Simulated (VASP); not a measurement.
# BaCdCl4 (I4/mmm) in VASP: single point with PBE

Aim: the single point of BaCdCl4 with PBE.

Program: VASP 6.6.1. These are calculated values, not measurements. Logs are shortened: lines on timing, memory, paths and dates and some standing lists are left out, and cuts for length are marked.

## Step 1: The cell of the first run

It takes space group I4/mmm (No. 139, tetragonal). Conventional cell: a = 8.322 Å, b = 8.322 Å, c = 8.483 Å, α = 90.00°, β = 90.00°, γ = 90.00°. Ba (site symmetry 4/mmm) has 4 Cl at 2.85 Å within 3.8 Å. Cd (site symmetry 4/mmm) has 2 Ba at 4.24 Å and 16 Cl at 4.36 to 5.11 Å within 5.6 Å. Within 3.5 Å of Cl (site symmetry m2m) lie 1 Cl at 2.62 Å and 1 Ba at 2.85 Å.

The cell was generated, and may not be a known phase.

## Step 2: Single point, PBE

Contents of INCAR:

```
PREC = Accurate
ENCUT = 500
EDIFF = 1E-6
ISMEAR = 0
SIGMA = 0.15
LREAL = F
LASPH = T
NELM = 120
ALGO = Normal
ISIF = 2
LWAVE = F
LCHARG = T
GGA = PE
LELF = T
LVHAR = T
NBANDS = 34
GGA_COMPAT = F
```

Contents of KPOINTS:

```
Automatic mesh
0
Gamma
  3 3 3
```

Contents of POSCAR:

```
BaCdCl4
1.0
   -4.1612141451      4.1612141451      4.2417274915
    4.1612141451     -4.1612141451      4.2417274915
    4.1612141451      4.1612141451     -4.2417274915
Ba Cd Cl
1 1 4
Direct
    0.5000000000      0.5000000000      0.0000000000
    0.0000000000      0.0000000000      0.0000000000
    0.5000000000      0.1574252816      0.6574252816
    0.5000000000      0.8425747184      0.3425747184
    0.1574252816      0.5000000000      0.6574252816
    0.8425747184      0.5000000000      0.3425747184
```

Potentials or basis: VASP PAW PBE potentials, release 64 (Ba_sv, Cd, Cl).

Launch:

```sh
> cat potpaw_PBE.64/Ba_sv/POTCAR potpaw_PBE.64/Cd/POTCAR potpaw_PBE.64/Cl/POTCAR > POTCAR
> mpirun -np 1 vasp_std > vasp.out
```

OUTCAR:

```text
PREC = Accurate
   ENCUT = 500
   EDIFF = 1E-6
   ISMEAR = 0
   LREAL = F
   LASPH = T
   NELM = 120
   ISIF = 2
   GGA = PE

 ion  position               nearest neighbor table
   1  0.500  0.500  0.000-   3 2.85   4 2.85   5 2.85   6 2.85   2 4.24   2 4.24
   2  0.000  0.000  0.000-   1 4.24   1 4.24
   3  0.500  0.157  0.657-   4 2.62   1 2.85
   4  0.500  0.843  0.343-   3 2.62   1 2.85
   5  0.157  0.500  0.657-   6 2.62   1 2.85
   6  0.843  0.500  0.343-   5 2.62   1 2.85

  LATTYP: Found a body centered tetragonal cell.
 ALAT       =     8.3224282902
 C/A-ratio  =     1.0193485227

  Lattice vectors:

 A1 = (  -4.1612141451,   4.1612141451,   4.2417274915)
 A2 = (   4.1612141451,  -4.1612141451,   4.2417274915)
 A3 = (   4.1612141451,   4.1612141451,  -4.2417274915)

Analysis of symmetry for initial positions (statically):
=====================================================================
 Subroutine PRICEL returns:
 Original cell was already a primitive cell.

 Routine SETGRP: Setting up the symmetry group for a
 body centered tetragonal supercell.

 Subroutine GETGRP returns: Found 16 space group operations
 (whereof 16 operations were pure point group operations)
 out of a pool of 16 trial point group operations.

The static configuration has the point symmetry D_4h.

Analysis of symmetry for dynamics (positions and initial velocities):
=====================================================================
 Subroutine PRICEL returns:
 Original cell was already a primitive cell.

 Routine SETGRP: Setting up the symmetry group for a
 body centered tetragonal supercell.

 Subroutine GETGRP returns: Found 16 space group operations
 (whereof 16 operations were pure point group operations)
 out of a pool of 16 trial point group operations.

The dynamic configuration has the point symmetry D_4h.

 Subroutine INISYM returns: Found 16 space group operations
 (whereof 16 operations are pure point group operations),
 and found     1 'primitive' translations

----------------------------------------------------------------------------------------

                                     Primitive cell

  volume of cell :     293.7940

  direct lattice vectors                    reciprocal lattice vectors
    -4.161214145  4.161214145  4.241727491     0.000000000  0.120157238  0.117876502
     4.161214145 -4.161214145  4.241727491     0.120157238  0.000000000  0.117876502
     4.161214145  4.161214145 -4.241727491     0.120157238  0.120157238  0.000000000

  length of vectors
     7.254216597  7.254216597  7.254216597     0.168322998  0.168322998  0.169927996

  position of ions in fractional coordinates (direct lattice)
     0.500000000  0.500000000  0.000000000
     0.000000000  0.000000000  0.000000000
     0.500000000  0.157425282  0.657425282
     0.500000000  0.842574718  0.342574718
     0.157425282  0.500000000  0.657425282
     0.842574718  0.500000000  0.342574718

  ion indices of the primitive-cell ions
   primitive index   ion index
                 1           1
                 2           2
                 3           3
                 4           4
                 5           5
                 6           6

----------------------------------------------------------------------------------------

 KPOINTS: Automatic mesh

Automatic generation of k-mesh.
 Grid dimensions read from file:
 generate k-points for:    3    3    3

 Generating k-lattice:

  Cartesian coordinates                     Fractional coordinates (reciprocal lattice)
     0.000000000  0.040052413  0.039292167     0.333333333  0.000000000  0.000000000
     0.040052413  0.000000000  0.039292167     0.000000000  0.333333333  0.000000000
     0.040052413  0.040052413  0.000000000     0.000000000  0.000000000  0.333333333

  Length of vectors
     0.056107666  0.056107666  0.056642665

  Shift w.r.t. Gamma in fractional coordinates (k-lattice)
     0.000000000  0.000000000  0.000000000

 Subroutine IBZKPT returns following result:
 ===========================================

 Found      6 irreducible k-points:

 Following reciprocal coordinates:
            Coordinates               Weight
  0.000000  0.000000  0.000000      1.000000
  0.333333  0.000000 -0.000000      8.000000
  0.333333  0.333333 -0.000000      8.000000
 -0.333333  0.333333  0.000000      4.000000
 -0.333333  0.333333  0.333333      4.000000
 -0.333333 -0.333333  0.333333      2.000000
   k-points           NKPTS =      6   k-points in BZ     NKDIM =      6   number of bands    NBANDS=     34
   number of dos      NEDOS =    301   number of ions     NIONS =      6
   total plane-waves  NPLWV = 157464
   dimension x,y,z NGX =    54 NGY =   54 NGZ =   54
   dimension x,y,z NGXF=   108 NGYF=  108 NGZF=  108
   ions per type =               1   1   4
   NGX,Y,Z   is equivalent  to a cutoff of  12.38, 12.38, 12.38 a.u.
   NGXF,Y,Z  is equivalent  to a cutoff of  24.75, 24.75, 24.75 a.u.
 SYSTEM =  unknown system
   PREC   = accura    normal or accurate (medium, high low for compatibility)
   ISTART =      0    job   : 0-new  1-cont  2-samecut
   ICHARG =      2    charge: 1-file 2-atom 10-const
   ISPIN  =      1    spin polarized calculation?
   LNONCOLLINEAR =      F non collinear calculations
   LSORBIT =      F    spin-orbit coupling
   LASPH  =      T    aspherical Exc in radial PAW
   ENCUT  =  500.0 eV  36.75 Ry    6.06 a.u.  13.23 13.23 13.23*2*pi/ulx,y,z
   NELM   =    120;   NELMIN=  2; NELMDL= -5     # of ELM steps
   EDIFF  = 0.1E-05   stopping-criterion for ELM
   LREAL  =      F    real-space projection
   EDIFFG = 0.1E-04   stopping-criterion for IOM
   NSW    =      0    number of steps for IOM
   IBRION =     -1    ionic relax: 0-MD 1-quasi-New 2-CG
   NFREE  =      0    steps in history (QN), initial steepest desc. (CG)
   ISIF   =      2    stress and relaxation
   ISYM   =      2    0-nonsym 1-usesym 2-fastsym
   POTIM  = 0.5000    time-step for ionic-motion
   TEBEG  =    0.0;   TEEND  =   0.0 temperature during run
   PSTRESS=    0.0 pullay stress
   NELECT =      50.0000    total number of electrons
   NUPDOWN=      -1.0000    fix difference up-down
   EMIN   =  10.00;   EMAX   =-10.00  energy-range for DOS
   EFERMI =   0.00;   METHOD = LEGACY
   ISMEAR =     0;   SIGMA  =   0.15  broadening in eV -4-tet -1-fermi 0-gaus
   EFERMI_NEDOS =   21; number of points for ismear=-14 and -15
   IALGO  =     38    algorithm
   IMIX   =      4    mixing-type and parameters
     AMIX     =   0.40;   BMIX     =  1.00
     AMIX_MAG =   1.60;   BMIX_MAG =  1.00
  volume/ion in A,a.u.               =      48.97       330.44
  Fermi-wavevector in a.u.,A,eV,Ry     =   0.907230  1.714415 11.198486  0.823066
  Thomas-Fermi vector in A             =   2.031012
   LORBIT       =      0    0 simple, 1 ext, 2 COOP (PROOUT), +10 PAW based schemes
   GGA     = PE    functional components
   LHFCALC =     F    Hartree Fock is set to
   AEXX    =    0.0000 exact exchange contribution
   IVDW    =     0    specifies the selected vdW correction
   LEPSILON=     F    determine dielectric tensor
   LRPA    =     F    only Hartree local field effects (RPA)
 non-spin polarized calculation
 Gauss-broadening in eV      SIGMA  =   0.15
  energy-cutoff  :      500.00
  volume of cell :      293.79
 maximum number of plane-waves:      7507
 NGX is ok and might be reduce to    54

 number of electron      49.9999989 magnetization

 Free energy of the ion-electron system (eV)
  ---------------------------------------------------
  ext. energy  EPLUGINS =         0.00000000
  ---------------------------------------------------
  free energy    TOTEN  =       -14.08753116 eV

  energy without entropy =      -13.98809233  energy(sigma->0) =      -14.03781174

 E-fermi :  -2.5131     XC(G=0):  -6.1931

 val. band max:       -2.5586095490   @ k =  -0.3333   0.3333   0.0000
 cond. band min:      -1.8659296721   @ k =  -0.3333  -0.3333   0.3333
 fundamental gap:      0.6926798769
 Fermi energy:        -2.5131432636

 k-point     1 :       0.0000    0.0000    0.0000
  band No.  band energies     occupation
      1     -28.7133      2.00000
      2     -16.0926      2.00000
      3     -16.0546      2.00000
      4     -15.7335      2.00000
      5     -15.7335      2.00000
      6     -14.0318      2.00000
[... 26 lines left out ...]
     33       3.6222      0.00000
     34       4.2071      0.00000

 k-point     2 :       0.3333    0.0000   -0.0000
  band No.  band energies     occupation
      1     -28.7132      2.00000
      2     -16.3182      2.00000
      3     -16.0731      2.00000
      4     -15.7342      2.00000
      5     -15.3153      2.00000
      6     -14.0329      2.00000
[... 26 lines left out ...]
     33       4.3863      0.00000
     34       4.8687      0.00000

 k-point     3 :       0.3333    0.3333   -0.0000
  band No.  band energies     occupation
      1     -28.7132      2.00000
      2     -16.3237      2.00000
      3     -16.3121      2.00000
      4     -15.3200      2.00000
      5     -15.3113      2.00000
      6     -14.0331      2.00000
[... 26 lines left out ...]
     33       4.4373      0.00000
     34       5.0191      0.00000

 k-point     4 :      -0.3333    0.3333    0.0000
  band No.  band energies     occupation
      1     -28.7132      2.00000
      2     -16.3309      2.00000
      3     -16.3049      2.00000
      4     -15.3209      2.00000
      5     -15.3098      2.00000
      6     -14.0321      2.00000
[... 26 lines left out ...]
     33       3.3040      0.00000
     34       5.2606      0.00000

 k-point     5 :      -0.3333    0.3333    0.3333
  band No.  band energies     occupation
      1     -28.7132      2.00000
      2     -16.3185      2.00000
      3     -16.0723      2.00000
      4     -15.7348      2.00000
      5     -15.3158      2.00000
      6     -14.0325      2.00000
[... 26 lines left out ...]
     33       3.4842      0.00000
     34       5.1547      0.00000

 k-point     6 :      -0.3333   -0.3333    0.3333
  band No.  band energies     occupation
      1     -28.7132      2.00000
      2     -16.0761      2.00000
      3     -16.0699      2.00000
      4     -15.7349      2.00000
      5     -15.7349      2.00000
      6     -14.0333      2.00000
[... 26 lines left out ...]
     33       4.3708      0.00000
     34       5.2184      0.00000

------------------------ aborting loop because EDIFF is reached ----------------------------------------

  FORCE on cell =-STRESS in cart. coord.  units (eV):
  Direction    XX          YY          ZZ          XY          YZ          ZX
  --------------------------------------------------------------------------------------
  -------------------------------------------------------------------------------------
  Total        0.5439018      0.5439018      0.4614669      0.0000000      0.0000000      0.0000000
  in kB        2.9661166      2.9661166      2.5165655      0.0000000      0.0000000      0.0000000
  external PRESSURE =       2.8162662 kB  Pullay stress =       0.0000000 kB

 VOLUME and BASIS-vectors are now :
 -----------------------------------------------------------------------------
  energy-cutoff  :      500.00
  volume of cell :      293.79
      direct lattice vectors                 reciprocal lattice vectors
    -4.161214145  4.161214145  4.241727491     0.000000000  0.120157238  0.117876502
     4.161214145 -4.161214145  4.241727491     0.120157238  0.000000000  0.117876502
     4.161214145  4.161214145 -4.241727491     0.120157238  0.120157238  0.000000000

 POSITION                                       TOTAL-FORCE (eV/Angst)
 -----------------------------------------------------------------------------------
      0.00000      0.00000      4.24173        -0.000000      0.000000     -0.000000
      0.00000      0.00000      0.00000         0.000000      0.000000      0.000000
      1.31016      4.16121      0.00000        -0.129166     -0.000000      0.000000
      2.85105      0.00000      4.24173         0.129166      0.000000      0.000000
      4.16121      1.31016      0.00000        -0.000000     -0.129166      0.000000
      0.00000      2.85105      4.24173         0.000000      0.129166      0.000000
 -----------------------------------------------------------------------------------
    total drift:                                0.000000      0.000000     -0.000000

  FREE ENERGIE OF THE ION-ELECTRON SYSTEM (eV)
  ---------------------------------------------------
  free  energy   TOTEN  =       -14.0875311597 eV

  energy  without entropy=      -13.9880923262  energy(sigma->0) =      -14.03781174
```

Wall time 97 s (1 thread of Intel Xeon (Emerald Rapids), shared host); peak memory 0.42 GiB.

Results:

- Free energy: -14.0875 eV
- Pressure: 0.3 GPa
- Largest force: 0.129 eV/Å
- Band gap on the k mesh: zero (bands 25 and 26 overlap by 0.70 eV)

Forces in eV/Å, atoms in the order of the input:
```
Ba   0.000  0.000  0.000
Cd   0.000  0.000  0.000
Cl  -0.129  0.000  0.000
Cl   0.129  0.000  0.000
Cl   0.000 -0.129  0.000
Cl   0.000  0.129  0.000
```

Caveat: spin-orbit coupling is left out, which moves the levels of the heavy elements.

The gap in the log of VASP goes by the Fermi energy; the results here count the filled bands.